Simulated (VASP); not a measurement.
Set up this calculation in VASP 6.6.1, as the native input.

| Property | Result |
| --- | --- |
| Task | single point |
| Functional | PBEsol |
| Potentials or basis | VASP PAW PBE potentials, release 64 (Pb_d, Se) |
| Cutoff | 400 eV |
| k mesh | 6 × 6 × 1 |
| Occupations | gaussian, width 0.05 eV |
| Spin | no spin polarisation |
| Dipole correction | yes |
| Further INCAR settings | ALGO = Normal; EDIFF = 1e-06; NBANDS = 61; NELMDL = -8 |

The structure of PbSe lies in POSCAR:

```
PbSe
1.0
    4.3127859950      0.0000000000      0.0000000000
    0.0000000000      4.3127859950      0.0000000000
    0.0000000000      0.0000000000     28.1984008900
Pb Se
5 5
Direct
    0.5000000000      0.5000000000      0.2837040310
    0.0000000000      0.0000000000      0.3918520155
    0.5000000000      0.5000000000      0.5000000000
    0.0000000000      0.0000000000      0.6081479845
    0.5000000000      0.5000000000      0.7162959690
    0.0000000000      0.0000000000      0.2837040310
    0.5000000000      0.5000000000      0.3918520155
    0.0000000000      0.0000000000      0.5000000000
    0.5000000000      0.5000000000      0.6081479845
    1.0000000000      0.0000000000      0.7162959690
```

The input as run:

INCAR

```
PREC = Accurate ; ENCUT = 400
EDIFF = 1E-6 ; ISMEAR = 0
SIGMA = 0.05 ; LREAL = False
LASPH = True ; NELM = 120
ALGO = Normal ; ISIF = 2
LWAVE = False ; LCHARG = False
LDIPOL = True ; IDIPOL = 3
DIPOL = 0.5 0.5 0.500 ; GGA = PS
NBANDS = 61 ; GGA_COMPAT = False
NELMDL = -8
```

KPOINTS

```
Automatic mesh
0
Gamma
  6 6 1
```

Potentials or basis: VASP PAW PBE potentials, release 64 (Pb_d, Se).

The run is started by

```console
$ cat potpaw_PBE.64/Pb_d/POTCAR potpaw_PBE.64/Se/POTCAR > POTCAR
$ mpirun -np 1 vasp_std > vasp.out
```

It gave:

```json
{
 "Largest force": "0.402 eV/Å",
 "Band gap on the k mesh": "0.61 eV"
}
```

Caveat: the PAW data sets were made with another functional, which shifts forces and pressure a little; spin-orbit coupling is left out, which moves the levels of the heavy elements.

It took 4.6 min on 1 thread of Oxide Virtual Turin-like Processor, on a shared host, peak memory 0.45 GiB.
